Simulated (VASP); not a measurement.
Here is a VASP 6.6.1 calculation.

Contents of INCAR:

```
PREC     = Accurate       # precision mode
ENCUT    = 600            # plane-wave cutoff, eV
EDIFF    = 1E-6           # SCF threshold, eV
ISMEAR   = -1             # smearing method
SIGMA    = 0.05           # smearing width, eV
LREAL    = F              # projectors in reciprocal space
LASPH    = T              # aspherical terms in the spheres
NELM     = 100            # most SCF steps
ALGO     = Normal         # electronic algorithm
ISIF     = 3              # what is computed and relaxed
LWAVE    = F              # write WAVECAR
LCHARG   = F              # write CHGCAR
GGA      = PS             # functional
IBRION   = 2              # ionic algorithm
NSW      = 80             # ionic steps
EDIFFG   = -0.01          # ionic threshold
PSTRESS  = 20.0
```

The input KPOINTS:

```
regular mesh
0
Gamma
  7 7 10
```

POSCAR

```
Ti
1.0
    4.6000000000      0.0000000000      0.0000000000
   -2.3000000000      3.9837168574      0.0000000000
    0.0000000000      0.0000000000      2.8200000000
Ti
3
Direct
    0.0000000000      0.0000000000      0.0000000000
    0.3333333333      0.6666666667      0.5000000000
    0.6666666667      0.3333333333      0.5000000000
```

Potentials or basis: VASP PAW PBE potentials, release 64 (Ti_sv).

Launch:

```sh
$ cat potpaw_PBE.64/Ti_sv/POTCAR > POTCAR
$ mpirun -np 1 vasp_std > vasp.out
```

Q: Predict the band gap on the k mesh.

A: Zero (bands 18 and 19 overlap by 0.31 eV).

Q: Predict the relaxed volume.

A: 16.17 Å³/atom.

Q: What does it give for the relaxed cell?

A: a = 4.486 Å, b = 4.486 Å, c = 2.784 Å, α = 90.00°, β = 90.00°, γ = 120.00°.

Step by step:
```csv
step,energy change (eV),largest force (eV/Å),pressure (GPa),volume (Å³)
1,0.0000,0.0000,-5.12,51.68
2,0.0395,0.0000,8.78,46.16
3,-0.0363,0.0000,2.03,48.48
4,-0.0355,0.0000,2.17,48.42
5,-0.0366,0.0000,2.15,48.43
6,-0.0366,0.0000,2.14,48.43
7,-0.0366,0.0000,2.13,48.43
8,-0.0366,0.0000,2.13,48.43
9,-0.0377,0.0000,1.96,48.52
```

Caveat: the cell is relaxed towards a set pressure, so the run minimises the enthalpy, not the energy; the PAW data sets were made with another functional, which shifts forces and pressure a little.

Timing: the PBEsol cell relaxation behind this (3 atoms in its input) took 4.7 min of wall time on one MPI rank of Intel Xeon Platinum 8559C (Emerald Rapids). The host was shared, so the time is rough.
